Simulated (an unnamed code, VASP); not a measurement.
Two plane-wave programs on SnH2

```
Sn H
1.0
     0.00000    2.85353    2.85353
     2.85353    0.00000    2.85353
     2.85353    2.85353    0.00000
Sn H
1 2
Direct
  0.75000 0.75000 0.75000
  0.25000 0.25000 0.25000
  0.50000 0.50000 0.50000
```

Alike in both runs: task relaxation of cell and atoms; functional PBE; k mesh 4 × 4 × 4; occupations gaussian, width 0.15 eV; no spin polarisation.

|  | VASP | unnamed code |
| --- | --- | --- |
| version | VASP 6.6.1 | unnamed code |
| potentials or method | VASP PAW PBE potentials, release 64 (Sn_d, H), cutoff 500 eV | scalar-relativistic, plane waves, PAW |
| valence electrons in the cell | 16 | 16 |

```tsv
	VASP	unnamed code	unnamed code less VASP
gap on the k mesh at the Fermi level, each at its own relaxed structure (eV)	none	none	-
relaxed volume (Å³/atom)	11.84	11.95	+0.101
relaxed cell length with the largest relative difference (Å)	3.690	3.701	+0.0105
```

A gap of «none» marks a metal or a gap that the smearing closes.

The k mesh is coarse, so the values compare programs but aren't converged. Noted on VASP's run: the volume moved by over 15 %.

Cost of the runs:

- unnamed code: 3.5 s of wall time on 1 thread of an Arm Neoverse V1, started by `dft run input.yaml --threads 1 --pin off --max-ram 2560MiB --backend cpu --events-out ev --progress --plain --runs-dir out`.

Each run was timed once on a host shared with other jobs, which can slow it. The unnamed code's time covers its whole relaxation, of 5 steps. The unnamed code was a development build.
